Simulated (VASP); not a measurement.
Here is a VASP 6.6.1 calculation.

File INCAR:

```
ALGO     = Normal         # electronic algorithm
EDIFF    = 1E-6           # SCF threshold, eV
ENCUT    = 700            # plane-wave cutoff, eV
GGA      = PS             # functional
GGA_COMPAT= F            
ISIF     = 2              # what is computed and relaxed
ISMEAR   = -1             # smearing method
ISYM     = -1           
KPAR     = 1            
LASPH    = T              # aspherical terms in the spheres
LCHARG   = F              # write CHGCAR
LREAL    = Auto         
LWAVE    = F              # write WAVECAR
NBANDS   = 504            # bands
NELM     = 120            # most SCF steps
PREC     = Accurate       # precision mode
SIGMA    = 0.05           # smearing width, eV
```

The input KPOINTS:

```
explicit points
1
Reciprocal
  0.25000000   0.25000000   0.25000000 1
```

POSCAR

```
Al3Ga5O12
1.0
   12.1019116715      0.0000000000     -0.0107917769
    0.0000000000      8.9886094360      0.0000000000
   -2.7400948309      0.0000000000     11.1569353851
Ga Al O
30 18 72
Direct
    0.4071550000      0.1651670000      0.1030360000
    0.4117940000      0.1669560000      0.6036740000
    0.4095480000      0.5040950000      0.1017050000
    0.4085320000      0.8318920000      0.6018290000
    0.1564830000      0.1651550000      0.6543830000
    0.1591840000      0.8311050000      0.1540120000
[... 112 lines left out ...]
    0.9968980000      0.8323720000      0.1277330000
    0.9980050000      0.8401150000      0.6305850000
```

Potentials or basis: VASP PAW PBE potentials, release 64 (Ga_d, Al, O).

The run is started by

```console
$ cat potpaw_PBE.64/Ga_d/POTCAR potpaw_PBE.64/Al/POTCAR potpaw_PBE.64/O/POTCAR > POTCAR
$ mpirun -np 4 vasp_std > vasp.out
```

(1) What does it give for the pressure?

(2) Estimate the band gap on the k mesh.

(3) Predict the largest force.

## Answers

(1) -0.1 GPa.

(2) 3.71 eV.

(3) 0.037 eV/Å.

Caveat: the PAW data sets were made with another functional, which shifts forces and pressure a little; a shifted mesh leaves out Γ, where band edges can lie.

Cost: the PBEsol single point behind this (120 atoms in its input) took 9.5 min (wall time) on 4 MPI ranks of Intel Xeon 6975P-C (Granite Rapids). The host was shared, so the time is rough.
